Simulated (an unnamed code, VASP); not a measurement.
# SrPb2 in VASP and in the unnamed code

Contents of INCAR:

```
SYSTEM = SrPb2
PREC = Accurate
ENCUT = 520
EDIFF = 1E-7
ISMEAR = 0
SIGMA = 0.1
LREAL = .False.
LASPH = .True.
NELM = 80
ALGO = Normal
ISIF = 2
LWAVE = .False.
LCHARG = .False.
GGA = PE
NBANDS = 47
```

KPOINTS

```
regular mesh
0
Gamma
  4 4 4
  0 0 0
```

The input POSCAR:

```
SrPb2
1.0
    0.0000000000      4.5645940613      4.5645940613
    4.5645940613      0.0000000000      4.5645940613
    4.5645940613      4.5645940613      0.0000000000
Sr Pb
2 4
Direct
    0.0000000000      0.0000000000      0.0000000000
    0.2500000000      0.2500000000      0.2500000000
    0.6250000000      0.6250000000      0.6250000000
    0.1250000000      0.6250000000      0.6250000000
    0.6250000000      0.6250000000      0.1250000000
    0.6250000000      0.1250000000      0.6250000000
```

Input for the unnamed code:

```yaml
crystal:
  lattice:
    - [0.0, 4.5645940613, 4.5645940613]
    - [4.5645940613, 0.0, 4.5645940613]
    - [4.5645940613, 4.5645940613, 0.0]
  atoms:
    - { symbol: Sr, position: [0.0, 0.0, 0.0] }
    - { symbol: Sr, position: [0.25, 0.25, 0.25] }
    - { symbol: Pb, position: [0.625, 0.625, 0.625] }
    - { symbol: Pb, position: [0.125, 0.625, 0.625] }
    - { symbol: Pb, position: [0.625, 0.625, 0.125] }
    - { symbol: Pb, position: [0.625, 0.125, 0.625] }
basis:
  ecutwfc: 420
kpoints:
  mp_grid: { grid: [4, 4, 4] }
hamiltonian:
  xc: pbe
scf:
  occupations: { method: gaussian, width: 0.1 }
  lower_state_search: "off"
output:
  forces: true
  stress: true
  eigenvalues: true
```

Alike in both runs: task single point; functional PBE; k mesh 4 × 4 × 4; occupations gaussian, width 0.1 eV; no spin polarisation.

|  | VASP | unnamed code |
| --- | --- | --- |
| version | VASP 6.6.1 | unnamed code |
| potentials or method | VASP PAW PBE potentials, release 64 (Sr_sv, Pb_d) | scalar-relativistic, plane waves, PAW |
| plane-wave cutoff (eV) | 520 | 420 |
| valence electrons in the cell | 76 | 76 |

|  | VASP | unnamed code | unnamed code less VASP |
| --- | --- | --- | --- |
| gap on the k mesh at the Fermi level (eV) | none | none | - |
| pressure (GPa) | 4.7 | 4.7 | 0.00 |

A gap of «none» marks a metal or a gap that the smearing closes. With one functional, cell and mesh, what is left measures potentials, basis and numerics.

Spin-orbit coupling is off throughout.

Run times:

|  | VASP | unnamed code |
| --- | --- | --- |
| wall time | not given | 8 s |
| run on | 1 core | 1 thread |
| processor | Intel Xeon 8259CL | Intel Xeon Platinum 8259CL (Skylake/Cascade Lake) |
| launch command | `mpirun -np 1 vasp_std > vasp.out` | `dft run input.yaml --threads 1 --pin off --max-ram 2560MiB --backend cpu --events-out ev --progress --plain --runs-dir out` |

Each time is that of a single run on a host shared with other jobs, which can slow it. A run may also have computed things that aren't shown. The unnamed code was a development build. These times show the scale of the cost.
